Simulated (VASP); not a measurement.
# InSb (Imm2) in VASP: a series of runs

Runs on InSb. Level: r2SCAN. Tasks: single point.

Program: VASP 6.6.1. These are calculated values, not measurements. Logs are shortened: lines on timing, memory, paths and dates and some standing lists are left out, and cuts for length are marked.

**1. The cell of the first run**

The structure is orthorhombic, space group Imm2 (No. 44). The conventional cell has a = 4.625 Å, b = 4.683 Å, c = 6.540 Å, α = 90.00°, β = 90.00°, γ = 90.00°. Within 3.7 Å of In (site symmetry mm2) lie 4 Sb at 2.84 to 2.85 Å. Within 3.7 Å of Sb (site symmetry mm2) lie 4 In at 2.84 to 2.85 Å.

**2. Single point, r2SCAN (strained cell)**

Contents of POSCAR:

```
InSb
1.0
    0.0204900975      3.2907096511      3.2702195536
    3.2907096511      0.0204900975      3.2702195536
    3.3111997485      3.3111997485     -0.0000000001
In Sb
1 1
Direct
    0.0010086179      0.0010086179     -0.0010086179
    0.2489913821      0.2489913821      0.2510086179
```

Contents of INCAR.step1:

```
SYSTEM = InSb
  PREC = Accurate
  ENCUT = 550
  ISMEAR = 0
  SIGMA = 0.1
  LREAL = .FALSE.
  LASPH = .TRUE.
  NELM = 120
  NBANDS = 16
  GGA = PE
  ALGO = Normal
  EDIFF = 1E-5
  LWAVE = .TRUE.
  LCHARG = .FALSE.
  GGA_COMPAT = .FALSE.
```

Contents of INCAR.step2:

```
SYSTEM = InSb
  PREC = Accurate
  ENCUT = 550
  EDIFF = 1E-6
  ISMEAR = 0
  SIGMA = 0.1
  LREAL = .FALSE.
  LASPH = .TRUE.
  NELM = 120
  ALGO = Normal
  ISIF = 2
  LWAVE = .FALSE.
  LCHARG = .FALSE.
  METAGGA = R2SCAN
  LMIXTAU = .TRUE.
  NBANDS = 16
  ISTART = 1
  GGA_COMPAT = .FALSE.
```

Contents of KPOINTS:

```
Automatic mesh
0
G
  10 10 10
  0 0 0
```

Potentials or basis: VASP PAW PBE potentials, release 64 (In_d, Sb).

Launch:

```bash
$ cat potpaw_PBE.64/In_d/POTCAR potpaw_PBE.64/Sb/POTCAR > POTCAR
$ cp INCAR.step1 INCAR
$ mpirun -np 1 vasp_std > vasp.out
$ cp INCAR.step2 INCAR
$ mpirun -np 1 vasp_std > vasp.out
```

OUTCAR:

```text
SYSTEM = InSb
   PREC = Accurate
   ENCUT = 550
   EDIFF = 1E-6
   ISMEAR = 0
   LREAL = .FALSE.
   LASPH = .TRUE.
   NELM = 120
   ISIF = 2
   METAGGA = R2SCAN
   ISTART = 1

 ion  position               nearest neighbor table
   1  0.001  0.001  0.999-   2 2.84   2 2.84   2 2.85   2 2.85
   2  0.249  0.249  0.251-   1 2.84   1 2.84   1 2.85   1 2.85

  LATTYP: Found a body centered orthorhombic cell.
 ALAT       =     4.6247888446
 B/A-ratio  =     1.0125313283
 C/A-ratio  =     1.4142135624

  Lattice vectors:

 A1 = (   3.2907096510,   0.0204900974,  -3.2702195537)
 A2 = (  -3.2907096511,  -0.0204900975,  -3.2702195536)
 A3 = (   0.0204900975,   3.2907096511,   3.2702195536)

Analysis of symmetry for initial positions (statically):
=====================================================================
 Subroutine PRICEL returns:
 Original cell was already a primitive cell.

 Routine SETGRP: Setting up the symmetry group for a
 body centered orthorhombic supercell.

 Subroutine GETGRP returns: Found  4 space group operations
 (whereof  4 operations were pure point group operations)
 out of a pool of  8 trial point group operations.

The static configuration has the point symmetry C_2v.

Analysis of symmetry for dynamics (positions and initial velocities):
=====================================================================
 Subroutine PRICEL returns:
 Original cell was already a primitive cell.

 Routine SETGRP: Setting up the symmetry group for a
 body centered orthorhombic supercell.

 Subroutine GETGRP returns: Found  4 space group operations
 (whereof  4 operations were pure point group operations)
 out of a pool of  8 trial point group operations.

The dynamic configuration has the point symmetry C_2v.

 Subroutine INISYM returns: Found  4 space group operations
 (whereof  4 operations are pure point group operations),
 and found     1 'primitive' translations

----------------------------------------------------------------------------------------

                                     Primitive cell

  volume of cell :      70.8222

  direct lattice vectors                    reciprocal lattice vectors
     0.020490097  3.290709651  3.270219554    -0.152894933  0.152894933  0.152894933
     3.290709651  0.020490097  3.270219554     0.152894933 -0.152894933  0.152894933
     3.311199748  3.311199748 -0.000000000     0.151002669  0.151002669 -0.152894933

  length of vectors
     4.639345404  4.639345404  4.682743592     0.264821792  0.264821792  0.262641339

  position of ions in fractional coordinates (direct lattice)
     0.001008618  0.001008618  0.998991382
     0.248991382  0.248991382  0.251008618

  ion indices of the primitive-cell ions
   primitive index   ion index
                 1           1
                 2           2

----------------------------------------------------------------------------------------

 KPOINTS: Automatic mesh

Automatic generation of k-mesh.
 Grid dimensions read from file:
 generate k-points for:   10   10   10

 Generating k-lattice:

  Cartesian coordinates                     Fractional coordinates (reciprocal lattice)
    -0.015289493  0.015289493  0.015289493     0.100000000  0.000000000  0.000000000
     0.015289493 -0.015289493  0.015289493     0.000000000  0.100000000  0.000000000
     0.015100267  0.015100267 -0.015289493     0.000000000  0.000000000  0.100000000

  Length of vectors
     0.026482179  0.026482179  0.026264134

  Shift w.r.t. Gamma in fractional coordinates (k-lattice)
     0.000000000  0.000000000  0.000000000

 Subroutine IBZKPT returns following result:
 ===========================================

 Found    171 irreducible k-points:

 Following reciprocal coordinates:
            Coordinates               Weight
  0.000000  0.000000  0.000000      1.000000
  0.100000  0.000000 -0.000000      4.000000
  0.200000  0.000000 -0.000000      4.000000
  0.300000  0.000000 -0.000000      4.000000
  0.400000 -0.000000  0.000000      4.000000
  0.500000 -0.000000  0.000000      2.000000
[... 16 lines left out ...]
  0.300000  0.300000  0.000000      2.000000
  0.400000  0.300000  0.000000      4.000000
 [... further k-points ...]
   k-points           NKPTS =    171   k-points in BZ     NKDIM =    171   number of bands    NBANDS=     16
   number of dos      NEDOS =    301   number of ions     NIONS =      2
   total plane-waves  NPLWV =  46656
   dimension x,y,z NGX =    36 NGY =   36 NGZ =   36
   dimension x,y,z NGXF=    72 NGYF=   72 NGZF=   72
   ions per type =               1   1
   NGX,Y,Z   is equivalent  to a cutoff of  12.90, 12.90, 12.78 a.u.
   NGXF,Y,Z  is equivalent  to a cutoff of  25.80, 25.80, 25.56 a.u.
 SYSTEM =  InSb
   PREC   = accura    normal or accurate (medium, high low for compatibility)
   ISTART =      1    job   : 0-new  1-cont  2-samecut
   ICHARG =      0    charge: 1-file 2-atom 10-const
   ISPIN  =      1    spin polarized calculation?
   LNONCOLLINEAR =      F non collinear calculations
   LSORBIT =      F    spin-orbit coupling
   LASPH  =      T    aspherical Exc in radial PAW
   ENCUT  =  550.0 eV  40.42 Ry    6.36 a.u.   8.87  8.87  8.95*2*pi/ulx,y,z
   NELM   =    120;   NELMIN=  2; NELMDL=  0     # of ELM steps
   EDIFF  = 0.1E-05   stopping-criterion for ELM
   LREAL  =      F    real-space projection
   EDIFFG = 0.1E-04   stopping-criterion for IOM
   NSW    =      0    number of steps for IOM
   IBRION =     -1    ionic relax: 0-MD 1-quasi-New 2-CG
   NFREE  =      0    steps in history (QN), initial steepest desc. (CG)
   ISIF   =      2    stress and relaxation
   ISYM   =      2    0-nonsym 1-usesym 2-fastsym
   POTIM  = 0.5000    time-step for ionic-motion
   TEBEG  =    0.0;   TEEND  =   0.0 temperature during run
   PSTRESS=    0.0 pullay stress
   NELECT =      18.0000    total number of electrons
   NUPDOWN=      -1.0000    fix difference up-down
   EMIN   =  10.00;   EMAX   =-10.00  energy-range for DOS
   EFERMI =   0.00;   METHOD = LEGACY
   ISMEAR =     0;   SIGMA  =   0.10  broadening in eV -4-tet -1-fermi 0-gaus
   EFERMI_NEDOS =   21; number of points for ismear=-14 and -15
   IALGO  =     38    algorithm
   IMIX   =      4    mixing-type and parameters
     AMIX     =   0.40;   BMIX     =  1.00
     AMIX_MAG =   1.60;   BMIX_MAG =  1.00
  volume/ion in A,a.u.               =      35.41       238.97
  Fermi-wavevector in a.u.,A,eV,Ry     =   1.036993  1.959633 14.631093  1.075355
  Thomas-Fermi vector in A             =   2.171410
   LORBIT       =      0    0 simple, 1 ext, 2 COOP (PROOUT), +10 PAW based schemes
   METAGGA = R2SCAN    functional components
   LHFCALC =     F    Hartree Fock is set to
   AEXX    =    0.0000 exact exchange contribution
   IVDW    =     0    specifies the selected vdW correction
   LEPSILON=     F    determine dielectric tensor
   LRPA    =     F    only Hartree local field effects (RPA)
 non-spin polarized calculation
 Gauss-broadening in eV      SIGMA  =   0.10
  energy-cutoff  :      550.00
  volume of cell :       70.82
 maximum number of plane-waves:      2098
   NGX = 17   NGY = 17   NGZ = 17

 number of electron      18.0000001 magnetization

 Free energy of the ion-electron system (eV)
  ---------------------------------------------------
  ext. energy  EPLUGINS =         0.00000000
  ---------------------------------------------------
  free energy    TOTEN  =       -48.76682866 eV

  energy without entropy =      -48.76663628  energy(sigma->0) =      -48.76673247

 E-fermi :   4.5540     XC(G=0):  -9.0608

 val. band max:        4.5312680891   @ k =   0.0000   0.0000   0.0000
 cond. band min:       5.1971756823   @ k =   0.5000  -0.0000   0.0000
 fundamental gap:      0.6659075932
 Fermi energy:         4.5539794734

 k-point     1 :       0.0000    0.0000    0.0000
  band No.  band energies     occupation
      1     -10.5178      2.00000
      2     -10.5167      2.00000
      3     -10.5160      2.00000
      4     -10.4275      2.00000
      5     -10.4263      2.00000
      6      -6.3639      2.00000
[... 8 lines left out ...]
     15      13.0737      0.00000
     16      13.1626      0.00000

 k-point     2 :       0.1000    0.0000   -0.0000
  band No.  band energies     occupation
      1     -10.5217      2.00000
      2     -10.5146      2.00000
      3     -10.5144      2.00000
      4     -10.4276      2.00000
      5     -10.4264      2.00000
      6      -6.2721      2.00000
[... 8 lines left out ...]
     15      12.4689      0.00000
     16      12.5640      0.00000

 k-point     3 :       0.2000    0.0000   -0.0000
  band No.  band energies     occupation
      1     -10.5329      2.00000
      2     -10.5095      2.00000
      3     -10.5094      2.00000
      4     -10.4277      2.00000
      5     -10.4266      2.00000
      6      -6.0076      2.00000
[... 8 lines left out ...]
     15      12.0712      0.00000
     16      12.1738      0.00000

 k-point     4 :       0.3000    0.0000   -0.0000
  band No.  band energies     occupation
      1     -10.5467      2.00000
      2     -10.5037      2.00000
      3     -10.5037      2.00000
      4     -10.4271      2.00000
      5     -10.4262      2.00000
      6      -5.6126      2.00000
[... 8 lines left out ...]
     15      12.3310      0.00000
     16      12.4376      0.00000

 k-point     5 :       0.4000   -0.0000    0.0000
  band No.  band energies     occupation
      1     -10.5577      2.00000
      2     -10.4996      2.00000
      3     -10.4995      2.00000
      4     -10.4262      2.00000
      5     -10.4253      2.00000
      6      -5.1984      2.00000
[... 8 lines left out ...]
     15      13.2184      0.00000
     16      13.3246      0.00000

 k-point     6 :       0.5000   -0.0000    0.0000
  band No.  band energies     occupation
      1     -10.5619      2.00000
      2     -10.4982      2.00000
      3     -10.4980      2.00000
      4     -10.4257      2.00000
      5     -10.4249      2.00000
      6      -5.0005      2.00000
[... 8 lines left out ...]
     15      14.0956      0.00000
     16      14.1986      0.00000

 k-point     7 :       0.1000    0.1000    0.0000
  band No.  band energies     occupation
      1     -10.5239      2.00000
      2     -10.5140      2.00000
      3     -10.5127      2.00000
      4     -10.4288      2.00000
      5     -10.4254      2.00000
      6      -6.2418      2.00000
[... 8 lines left out ...]
     15      11.8533      0.00000
     16      13.1808      0.00000

 k-point     8 :       0.2000    0.1000   -0.0000
  band No.  band energies     occupation
      1     -10.5338      2.00000
      2     -10.5096      2.00000
      3     -10.5076      2.00000
      4     -10.4301      2.00000
      5     -10.4247      2.00000
      6      -6.0345      2.00000
[... 8 lines left out ...]
     15      12.2185      0.00000
     16      12.8736      0.00000

 k-point     9 :       0.3000    0.1000    0.0000
  band No.  band energies     occupation
      1     -10.5463      2.00000
      2     -10.5044      2.00000
      3     -10.5016      2.00000
      4     -10.4304      2.00000
      5     -10.4241      2.00000
      6      -5.6795      2.00000
[... 8 lines left out ...]
     15      12.5389      0.00000
     16      12.9373      0.00000
[... 172 lines left out ...]
 k-point    19 :       0.5000    0.2000    0.0000
  band No.  band energies     occupation
      1     -10.5695      2.00000
      2     -10.4933      2.00000
      3     -10.4892      2.00000
      4     -10.4326      2.00000
      5     -10.4229      2.00000
      6      -4.8438      2.00000
[... 8 lines left out ...]
     15      14.1859      0.00000
     16      14.2199      0.00000

 k-point    20 :      -0.4000    0.2000   -0.0000
  band No.  band energies     occupation
      1     -10.5688      2.00000
      2     -10.4933      2.00000
      3     -10.4906      2.00000
      4     -10.4297      2.00000
      5     -10.4253      2.00000
      6      -4.7871      2.00000
[... 8 lines left out ...]
     15      12.8889      0.00000
     16      13.9268      0.00000

 k-point    21 :      -0.3000    0.2000   -0.0000
  band No.  band energies     occupation
      1     -10.5628      2.00000
      2     -10.4951      2.00000
      3     -10.4949      2.00000
      4     -10.4277      2.00000
      5     -10.4272      2.00000
      6      -5.0713      2.00000
[... 8 lines left out ...]
     15      13.0418      0.00000
     16      14.4124      0.00000

 k-point    22 :      -0.2000    0.2000    0.0000
  band No.  band energies     occupation
      1     -10.5529      2.00000
      2     -10.5014      2.00000
      3     -10.4982      2.00000
      4     -10.4288      2.00000
      5     -10.4260      2.00000
      6      -5.4720      2.00000
[... 8 lines left out ...]
     15      13.3272      0.00000
     16      13.8123      0.00000

 k-point    23 :       0.3000    0.3000    0.0000
  band No.  band energies     occupation
      1     -10.5669      2.00000
      2     -10.4913      2.00000
      3     -10.4892      2.00000
      4     -10.4384      2.00000
      5     -10.4203      2.00000
      6      -5.3441      2.00000
[... 8 lines left out ...]
     15      14.0194      0.00000
     16      14.5902      0.00000

 k-point    24 :       0.4000    0.3000    0.0000
  band No.  band energies     occupation
      1     -10.5756      2.00000
      2     -10.4869      2.00000
      3     -10.4840      2.00000
      4     -10.4399      2.00000
      5     -10.4196      2.00000
      6      -5.0006      2.00000
[... 8 lines left out ...]
     15      14.4919      0.00000
     16      14.9842      0.00000

 [... further k-points ...]

------------------------ aborting loop because EDIFF is reached ----------------------------------------

  FORCE on cell =-STRESS in cart. coord.  units (eV):
  Direction    XX          YY          ZZ          XY          YZ          ZX
  --------------------------------------------------------------------------------------
  -------------------------------------------------------------------------------------
  Total       -0.1290913     -0.1290913     -0.0487999     -0.1590422      0.0000000      0.0000000
  in kB       -2.9203722     -2.9203722     -1.1039769     -3.5979386      0.0000000      0.0000000
  external PRESSURE =      -2.3149071 kB  Pullay stress =       0.0000000 kB

 VOLUME and BASIS-vectors are now :
 -----------------------------------------------------------------------------
  energy-cutoff  :      550.00
  volume of cell :       70.82
      direct lattice vectors                 reciprocal lattice vectors
     0.020490097  3.290709651  3.270219554    -0.152894933  0.152894933  0.152894933
     3.290709651  0.020490097  3.270219554     0.152894933 -0.152894933  0.152894933
     3.311199748  3.311199748 -0.000000000     0.151002669  0.151002669 -0.152894933

 POSITION                                       TOTAL-FORCE (eV/Angst)
 -----------------------------------------------------------------------------------
      3.31120      3.31120      0.00660         0.000000      0.000000      0.000062
      1.65560      1.65560      1.62851        -0.000000     -0.000000     -0.000062
 -----------------------------------------------------------------------------------
    total drift:                               -0.000000     -0.000000     -0.000428

  FREE ENERGIE OF THE ION-ELECTRON SYSTEM (eV)
  ---------------------------------------------------
  free  energy   TOTEN  =       -48.7668286552 eV

  energy  without entropy=      -48.7666362769  energy(sigma->0) =      -48.76673247
```

Run time: 20 min. Hardware: 1 thread of Oxide Virtual Turin-like, shared host; peak memory 0.35 GiB.

Results:

```yaml
Free_energy: -48.7668 eV
Pressure: -0.2 GPa
Band_gap_on_the_k_mesh: zero (filled and empty bands touch)
```

Stress tensor (GPa, compression positive):
```
-0.29 -0.36  0.00
-0.36 -0.29  0.00
 0.00  0.00 -0.11
```

Caveat: the cell differs from its parent crystal (strained cell); semilocal functionals underestimate gaps, and a narrow one can read as zero; the PAW data sets were made with another functional, which shifts forces and pressure a little; spin-orbit coupling is left out, which moves the levels of the heavy elements.

**3. Single point, r2SCAN (strained cell)**

Contents of POSCAR:

```
InSb
1.0
    0.0193772295      3.2918225190      3.2685747700
    3.2918225190      0.0193772295      3.2685747700
    3.3111997485      3.3111997485      0.0000000000
In Sb
1 1
Direct
    0.0009553260      0.0009553260     -0.0009553260
    0.2490446740      0.2490446740      0.2509553260
```

Contents of INCAR.step1:

```
SYSTEM = InSb
PREC = Accurate
ENCUT = 550
ISMEAR = 0
SIGMA = 0.1
LREAL = .FALSE.
LASPH = .TRUE.
NELM = 120
NBANDS = 16
GGA = PE
ALGO = Normal
EDIFF = 1E-5
LWAVE = .TRUE.
LCHARG = .FALSE.
GGA_COMPAT = .FALSE.
```

Contents of INCAR.step2:

```
SYSTEM = InSb
PREC = Accurate
ENCUT = 550
EDIFF = 1E-6
ISMEAR = 0
SIGMA = 0.1
LREAL = .FALSE.
LASPH = .TRUE.
NELM = 120
ALGO = Normal
ISIF = 2
LWAVE = .FALSE.
LCHARG = .FALSE.
METAGGA = R2SCAN
LMIXTAU = .TRUE.
NBANDS = 16
ISTART = 1
GGA_COMPAT = .FALSE.
```

Contents of KPOINTS:

```
regular mesh
0
G
  10 10 10
  0 0 0
```

Potentials or basis: VASP PAW PBE potentials, release 64 (In_d, Sb).

Launch:

```bash
$ cat potpaw_PBE.64/In_d/POTCAR potpaw_PBE.64/Sb/POTCAR > POTCAR
$ cp INCAR.step1 INCAR
$ mpirun -np 1 vasp_std > vasp.out
$ cp INCAR.step2 INCAR
$ mpirun -np 1 vasp_std > vasp.out
```

It took 18 min on 1 thread of Oxide Virtual Turin-like, shared host; peak memory 0.35 GiB.

It converged, with:

```yaml
Free_energy: -48.7669 eV
Pressure: -0.2 GPa
Band_gap_on_the_k_mesh: 0.01 eV
```

Stress tensor (GPa, compression positive):
```
-0.31 -0.34  0.00
-0.34 -0.31  0.00
 0.00  0.00 -0.10
```

Levels at points of the mesh, in eV from the valence-band top:
```
           k point  band 5  band 6  band 7  band 8  band 9  band 10  band 11  band 12  band 13  band 14
(0.00, 0.00, 0.00)  -14.95  -10.89   -0.08   -0.06    0.00     0.01     3.16     3.19     3.25     6.11
(0.50, 0.00, 0.00)  -14.95   -9.52   -5.60   -1.07   -1.00     0.68     4.02     4.07     6.43     8.63
(0.50, 0.50, 0.00)  -14.94   -8.93   -5.90   -2.33   -2.22     1.46     1.64     8.43     8.49     9.15
(0.00, 0.00, 0.50)  -14.95   -9.56   -5.62   -1.00   -0.98     0.78     4.08     4.10     6.48     8.55
(0.50, 0.00, 0.50)  -14.94   -8.95   -5.93   -2.24   -2.23     1.56     1.62     8.42     8.46     9.13
```

Caveat: the cell differs from its parent crystal (strained cell); the smearing spreads over this small gap; semilocal functionals underestimate gaps, and a narrow one can read as zero; the PAW data sets were made with another functional, which shifts forces and pressure a little; spin-orbit coupling is left out, which moves the levels of the heavy elements.

The gap in the log of VASP goes by the Fermi energy; the results here count the filled bands.